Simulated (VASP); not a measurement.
# CaO in VASP: notebook

CaO is run at these levels: PBE; tasks: single point.

Program: VASP 6.6.1. These are calculated values, not measurements. Logs are shortened: lines on timing, memory, paths and dates and some standing lists are left out, and cuts for length are marked.

## 1. The cell of the first run

It takes space group Fm-3m (No. 225, cubic). Conventional cell: a = 4.831 Å, b = 4.831 Å, c = 4.831 Å, α = 90.00°, β = 90.00°, γ = 90.00°. Within 3.2 Å of Ca (site symmetry m-3m) lie 6 O at 2.42 Å. O (site symmetry m-3m) has 6 Ca at 2.42 Å within 3.2 Å.

## 2. Single point, PBE, non-collinear spin, zero start, spin-orbit coupling

Contents of INCAR:

```
  ALGO = Normal
  EDIFF = 1E-6
  ENCUT = 520
  GGA = PE
  GGA_COMPAT = F
  ISIF = 2
  ISMEAR = 0
  LASPH = T
  LCHARG = F
  LORBIT = 11
  LORBMOM = T
  LREAL = F
  LSORBIT = T
  LWAVE = F
  MAGMOM = 0 0 0 0 0 0
  NBANDS = 28
  NELM = 150
  PREC = Accurate
  SIGMA = 0.05
```

Contents of KPOINTS:

```
k-points
0
Gamma
  12 12 12
```

Contents of POSCAR:

```
CaO
1.0
    0.0000000000      2.4154225699      2.4154225699
    2.4154225699      0.0000000000      2.4154225699
    2.4154225699      2.4154225699      0.0000000000
Ca O
1 1
Direct
    0.5000000000      0.5000000000      0.5000000000
    0.0000000000      0.0000000000      0.0000000000
```

Potentials or basis: VASP PAW PBE potentials, release 64 (Ca_sv, O).

Launch:

```console
> cat potpaw_PBE.64/Ca_sv/POTCAR potpaw_PBE.64/O/POTCAR > POTCAR
> mpirun -np 1 vasp_ncl > vasp.out
```

OUTCAR:

```text
EDIFF = 1E-6
   ENCUT = 520
   GGA = PE
   ISIF = 2
   ISMEAR = 0
   LASPH = T
   LORBIT = 11
   LREAL = F
   LSORBIT = T
   NELM = 150
   PREC = Accurate

 ion  position               nearest neighbor table
   1  0.500  0.500  0.500-   2 2.42   2 2.42   2 2.42   2 2.42   2 2.42   2 2.42
   2  0.000  0.000  0.000-   1 2.42   1 2.42   1 2.42   1 2.42   1 2.42   1 2.42

  LATTYP: Found a face centered cubic cell.
 ALAT       =     4.8308451398

  Lattice vectors:

 A1 = (   0.0000000000,   2.4154225699,   2.4154225699)
 A2 = (   2.4154225699,   0.0000000000,   2.4154225699)
 A3 = (   2.4154225699,   2.4154225699,   0.0000000000)

Analysis of symmetry for initial positions (statically):
=====================================================================
 Subroutine PRICEL returns:
 Original cell was already a primitive cell.

 Routine SETGRP: Setting up the symmetry group for a
 face centered cubic supercell.

 Subroutine GETGRP returns: Found 48 space group operations
 (whereof 48 operations were pure point group operations)
 out of a pool of 48 trial point group operations.

The static configuration has the point symmetry O_h .

Analysis of symmetry for dynamics (positions and initial velocities):
=====================================================================
 Subroutine PRICEL returns:
 Original cell was already a primitive cell.

 Routine SETGRP: Setting up the symmetry group for a
 face centered cubic supercell.

 Subroutine GETGRP returns: Found 48 space group operations
 (whereof 48 operations were pure point group operations)
 out of a pool of 48 trial point group operations.

The dynamic configuration has the point symmetry O_h .

Analysis of structural, dynamic, and magnetic symmetry:
=====================================================================
 Subroutine PRICEL returns:
 Original cell was already a primitive cell.

 Routine SETGRP: Setting up the symmetry group for a
 face centered cubic supercell.

 Subroutine GETGRP returns: Found 48 space group operations
 (whereof 48 operations were pure point group operations)
 out of a pool of 48 trial point group operations.

The overall configuration has the point symmetry O_h .

 Subroutine INISYM returns: Found 48 space group operations
 (whereof 48 operations are pure point group operations),
[... 922 lines left out ...]
      2.41542      2.41542      2.41542        -0.000000     -0.000000      0.000000
      0.00000      0.00000      0.00000         0.000000      0.000000     -0.000000
 -----------------------------------------------------------------------------------
    total drift:                                0.000000      0.000000      0.000000

  FREE ENERGIE OF THE ION-ELECTRON SYSTEM (eV)
  ---------------------------------------------------
  free  energy   TOTEN  =       -12.8082918641 eV

  energy  without entropy=      -12.8082918641  energy(sigma->0) =      -12.80829186

 orbital moment (x)

 # of ion     p       d       tot
 ----------------------------------------
  1         0.000  -0.000  -0.000
  2         0.000   0.000   0.000
 ----------------------------------------
            0.000  -0.000  -0.000

 orbital moment (y)

 # of ion     p       d       tot
 ----------------------------------------
  1         0.000  -0.000  -0.000
  2         0.000   0.000   0.000
 ----------------------------------------
            0.000  -0.000  -0.000

 orbital moment (z)

 # of ion     p       d       tot
 ----------------------------------------
  1         0.000   0.000   0.000
  2         0.000   0.000   0.000
 ----------------------------------------
            0.000   0.000   0.000

 Spin-Orbit-Coupling matrix elements

 Ion:    1  E_soc:     -0.0057508
 l=   1
     0.0000000    -0.0009567    -0.0009567
    -0.0009567     0.0000000    -0.0009567
    -0.0009567    -0.0009567     0.0000000
 l=   2
     0.0000000     0.0000000     0.0000000     0.0000000    -0.0000018
     0.0000000     0.0000000    -0.0000014     0.0000000    -0.0000005
     0.0000000    -0.0000014     0.0000000    -0.0000014     0.0000000
     0.0000000     0.0000000    -0.0000014     0.0000000    -0.0000005
    -0.0000018    -0.0000005     0.0000000    -0.0000005     0.0000000
 l=   3
     0.0000000     0.0000000     0.0000000     0.0000000     0.0000000     0.0000000     0.0000000
     0.0000000     0.0000000     0.0000000     0.0000000     0.0000000     0.0000000     0.0000000
     0.0000000     0.0000000     0.0000000     0.0000000     0.0000000     0.0000000     0.0000000
     0.0000000     0.0000000     0.0000000     0.0000000     0.0000000     0.0000000     0.0000000
     0.0000000     0.0000000     0.0000000     0.0000000     0.0000000     0.0000000     0.0000000
     0.0000000     0.0000000     0.0000000     0.0000000     0.0000000     0.0000000     0.0000000
     0.0000000     0.0000000     0.0000000     0.0000000     0.0000000     0.0000000     0.0000000

 Ion:    2  E_soc:     -0.0002065
 l=   1
     0.0000000    -0.0000344    -0.0000344
    -0.0000344     0.0000000    -0.0000344
    -0.0000344    -0.0000344     0.0000000
 l=   2
     0.0000000     0.0000000     0.0000000     0.0000000     0.0000000
     0.0000000     0.0000000     0.0000000     0.0000000     0.0000000
     0.0000000     0.0000000     0.0000000     0.0000000     0.0000000
     0.0000000     0.0000000     0.0000000     0.0000000     0.0000000
     0.0000000     0.0000000     0.0000000     0.0000000     0.0000000
 l=   3
     0.0000000     0.0000000     0.0000000     0.0000000     0.0000000     0.0000000     0.0000000
     0.0000000     0.0000000     0.0000000     0.0000000     0.0000000     0.0000000     0.0000000
     0.0000000     0.0000000     0.0000000     0.0000000     0.0000000     0.0000000     0.0000000
     0.0000000     0.0000000     0.0000000     0.0000000     0.0000000     0.0000000     0.0000000
     0.0000000     0.0000000     0.0000000     0.0000000     0.0000000     0.0000000     0.0000000
     0.0000000     0.0000000     0.0000000     0.0000000     0.0000000     0.0000000     0.0000000
     0.0000000     0.0000000     0.0000000     0.0000000     0.0000000     0.0000000     0.0000000

 total charge

# of ion       s       p       d       tot
------------------------------------------
    1        2.040   5.879   0.294   8.212
    2        1.549   3.446   0.000   4.996
--------------------------------------------------
tot          3.589   9.325   0.294  13.208

 magnetization (x)

# of ion       s       p       d       tot
------------------------------------------
    1        0.000   0.000   0.000   0.000
    2        0.000   0.000   0.000   0.000
--------------------------------------------------
tot          0.000   0.000   0.000   0.000

 magnetization (y)

# of ion       s       p       d       tot
------------------------------------------
    1        0.000  -0.000   0.000  -0.000
    2        0.000   0.000   0.000   0.000
--------------------------------------------------
tot          0.000  -0.000   0.000   0.000

 magnetization (z)

# of ion       s       p       d       tot
------------------------------------------
    1       -0.000   0.000   0.000  -0.000
    2        0.000   0.000   0.000   0.000
--------------------------------------------------
tot         -0.000   0.000   0.000   0.000
```

OSZICAR:

```text
N       E                     dE             d eps       ncg     rms          rms(c)
DAV:   1     0.152133057362E+03    0.15213E+03   -0.78226E+03  4032   0.116E+03
DAV:   2    -0.339793672610E+01   -0.15553E+03   -0.14599E+03  4508   0.347E+02
DAV:   3    -0.141633952793E+02   -0.10765E+02   -0.10654E+02  6276   0.867E+01
DAV:   4    -0.145144219059E+02   -0.35103E+00   -0.34992E+00  5488   0.122E+01
DAV:   5    -0.145189630718E+02   -0.45412E-02   -0.45409E-02  5180   0.124E+00    0.856E+00
DAV:   6    -0.128426605527E+02    0.16763E+01   -0.56179E+00  5000   0.240E+01    0.351E+00
DAV:   7    -0.128095451426E+02    0.33115E-01   -0.72869E-01  4736   0.819E+00    0.184E+00
DAV:   8    -0.128107268140E+02   -0.11817E-02   -0.10509E-01  4280   0.321E+00    0.492E-01
DAV:   9    -0.128075048501E+02    0.32220E-02   -0.15189E-02  5976   0.986E-01    0.124E-01
DAV:  10    -0.128083929774E+02   -0.88813E-03   -0.19833E-03  4420   0.482E-01    0.781E-02
DAV:  11    -0.128082904734E+02    0.10250E-03   -0.22088E-04  4748   0.179E-01    0.121E-02
DAV:  12    -0.128082935117E+02   -0.30383E-05   -0.35107E-05  4816   0.517E-02    0.110E-02
DAV:  13    -0.128082915597E+02    0.19520E-05   -0.59427E-06  3676   0.200E-02    0.325E-03
DAV:  14    -0.128082918641E+02   -0.30441E-06   -0.60669E-07  3160   0.706E-03
   1 F= -.12808292E+02 E0= -.12808292E+02  d E =-.282077E-13  mag=     0.0000     0.0000     0.0000
```

stdout:

```text
POSCAR found type information on POSCAR CaO
 POSCAR found :  2 types and       2 ions
 scaLAPACK will be used
 LDA part: xc-table for (Slater+PW92), standard interpolation
 POSCAR, INCAR and KPOINTS ok, starting setup
 FFT: planning ... GRIDC
 FFT: planning ... GRID_SOFT
 FFT: planning ... GRID
 WAVECAR not read
 entering main loop
```

Run time: 82 s. Hardware: 1 thread of Intel Xeon Platinum 8559C (Emerald Rapids), shared host; peak memory 0.29 GiB.

What came out:

| Item | Value |
| --- | --- |
| Free energy | -12.8083 eV |
| Pressure | 0.5 GPa |
| Net moment | 0.00 μB per cell |
| Valence electrons inside the program's atomic spheres | Ca 8.21; O 5.00 |

Moments on the atoms (μB; x, y, z):
```
Ca  0.00 0.00 0.00
O   0.00 0.00 0.00
```

## 3. Single point, PBE (atoms moved at random and the cell strained at random)

Contents of INCAR:

```
SYSTEM = CaO
  ALGO = Normal
  EDIFF = 1E-6
  ENCUT = 520
  GGA = PE
  ISIF = 2
  ISMEAR = 0
  LASPH = .TRUE.
  LCHARG = .FALSE.
  LREAL = .FALSE.
  LWAVE = .FALSE.
  NBANDS = 15
  NELM = 60
  PREC = Accurate
  SIGMA = 0.05
```

Contents of KPOINTS:

```
k-points
0
G
  12 12 12
  0 0 0
```

Contents of POSCAR:

```
CaO
1.0
   -0.0006443632      2.4534040915      2.4534776838
    2.4166754203      0.0435475714      2.4092857491
    2.4219935663      2.4145303028      0.0382294254
Ca O
1 1
Direct
    0.4850774678      0.5038927941      0.5151831501
    0.0149225322     -0.0038927941     -0.0151831501
```

Potentials or basis: VASP PAW PBE potentials, release 64 (Ca_sv, O).

Launch:

```console
> cat potpaw_PBE.64/Ca_sv/POTCAR potpaw_PBE.64/O/POTCAR > POTCAR
> mpirun -np 1 vasp_std > vasp.out
```

It took 3 min on 1 thread of Intel Xeon Platinum 8559C (Emerald Rapids), shared host; peak memory 0.46 GiB.

It converged, with:

* Free energy: -12.7809 eV
* Pressure: 1.1 GPa
* Largest force: 0.313 eV/Å
* Band gap on the k mesh: 3.64 eV (least direct gap 3.97 eV)

Forces on the atoms (eV/Å):
```
Ca  -0.271  0.000  0.157
O    0.271  0.000 -0.157
```

Stress tensor (GPa, compression positive):
```
 1.39 -0.14  0.28
-0.14  0.73 -2.57
 0.28 -2.57  1.14
```

Levels at points of the mesh, in eV from the valence-band top:
| k point | band 4 | band 5 | band 6 | band 7 | band 8 | band 9 | band 10 | band 11 | band 12 | band 13 |
| --- | --- | --- | --- | --- | --- | --- | --- | --- | --- | --- |
| (0.00, 0.00, 0.00) | -18.49 | -15.53 | -0.12 | -0.07 | 0.00 | 4.54 | 6.05 | 6.17 | 6.38 | 7.68 |
| (0.50, 0.00, 0.00) | -18.53 | -14.39 | -2.64 | -1.21 | -1.09 | 6.88 | 8.05 | 8.27 | 8.46 | 10.24 |
| (0.00, 0.50, 0.00) | -18.54 | -14.40 | -2.62 | -1.32 | -1.19 | 6.96 | 8.07 | 8.24 | 8.61 | 10.27 |
| (0.50, 0.50, 0.00) | -18.71 | -15.28 | -1.33 | -0.46 | -0.42 | 3.68 | 7.86 | 8.79 | 9.40 | 9.43 |
| (0.00, 0.00, 0.50) | -18.54 | -14.41 | -2.63 | -1.32 | -1.19 | 6.96 | 8.15 | 8.29 | 8.56 | 10.28 |
| (0.50, 0.00, 0.50) | -18.71 | -15.28 | -1.34 | -0.47 | -0.42 | 3.70 | 7.87 | 8.80 | 9.40 | 9.43 |
| (0.00, 0.50, 0.50) | -18.70 | -15.28 | -1.34 | -0.49 | -0.33 | 3.64 | 7.86 | 8.80 | 9.39 | 9.43 |
| (0.50, 0.50, 0.50) | -18.54 | -14.38 | -2.64 | -1.19 | -1.08 | 6.88 | 7.92 | 8.28 | 8.47 | 10.22 |

Caveat: the cell differs from its parent crystal (atoms moved at random and the cell strained at random).
